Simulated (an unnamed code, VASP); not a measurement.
**One calculation of InP, two programs**

POSCAR

```
InP
1.0
    0.0000000000      2.9537876370      2.9537876370
    2.9537876370      0.0000000000      2.9537876370
    2.9537876370      2.9537876370      0.0000000000
In P
1 1
Direct
    0.0000000000      0.0000000000      0.0000000000
    0.2500000000      0.2500000000      0.2500000000
```

INCAR.step1

```
ALGO = Normal
EDIFF = 1E-5
ENCUT = 520
GGA = PE
ISIF = 2
ISMEAR = 0
LASPH = True
LREAL = False
LWAVE = True
NBANDS = 16
NELM = 60
PREC = Accurate
SIGMA = 0.01
```

File INCAR.step2:

```
AEXX = 0.15
ALGO = Normal
EDIFF = 1E-7
ENCUT = 520
GGA = PE
HFSCREEN = 0.2078
ISIF = 2
ISMEAR = 0
ISTART = 1
LASPH = True
LCHARG = True
LELF = True
LHFCALC = True
LREAL = False
LVHAR = True
LWAVE = False
NBANDS = 16
NELM = 60
PREC = Accurate
PRECFOCK = Normal
SIGMA = 0.01
```

File KPOINTS:

```
k-points
0
Gamma
  4 4 4
```

Input for the unnamed code:

```yaml
crystal:
  lattice:
    - [0.0, 2.953787637, 2.953787637]
    - [2.953787637, 0.0, 2.953787637]
    - [2.953787637, 2.953787637, 0.0]
  atoms:
    - { symbol: In, position: [0.0, 0.0, 0.0] }
    - { symbol: P, position: [0.25, 0.25, 0.25] }
kpoints:
  mp_grid: { grid: [4, 4, 4] }
hamiltonian:
  xc:
    exchange: pbe
    correlation: pbe
    exx: { coeff: 0.15, omega: 0.2078 }
scf:
  occupations: { method: fixed }
  n_extra_bands: 4
output:
  forces: true
  stress: true
  eigenvalues: true
```

Alike in both runs: task single point; functional PBE-based screened hybrid with a share of 0.15 of exact exchange and HFSCREEN = 0.2078; k mesh 4 × 4 × 4; no spin polarisation.

```csv
,VASP,unnamed code
version,VASP 6.6.1,unnamed code
potentials or method,"VASP PAW PBE potentials, release 64 (In_d, P)",plane waves
plane-wave cutoff (eV),520,420
occupations,"gaussian, width 0.01 eV",fixed
valence electrons in the cell,18,18
```

```tsv
	VASP	unnamed code	unnamed code less VASP
gap on the k mesh at the Fermi level (eV)	1.05	1.05	+0.003
pressure (GPa)	0.6	0.7	+0.11
```

VASP's potentials were made for PBE, not for PBE-based screened hybrid. The unnamed code's warnings: stress exchange threshold loose, stress scf threshold loose.

The k mesh is coarse, so the values compare programs but aren't converged.

Time and hardware:

|  | unnamed code | VASP |
| --- | --- | --- |
| wall time | 8.2 s | not given |
| run on | 4 threads | 1 core |
| processor | Arm Neoverse N1 | Intel Xeon Platinum 8259CL (Skylake/Cascade Lake) |
| launch command | `dft run input.yaml --threads 4 --pin off --max-ram 3686MiB --backend cpu --events-out ev --progress --plain --runs-dir out` | `mpirun -np 1 vasp_std > vasp.out` |

Each run was timed once on a host shared with other jobs, which can slow it. A run may also have computed things that aren't shown. The unnamed code was a development build. These times show the scale of the cost.
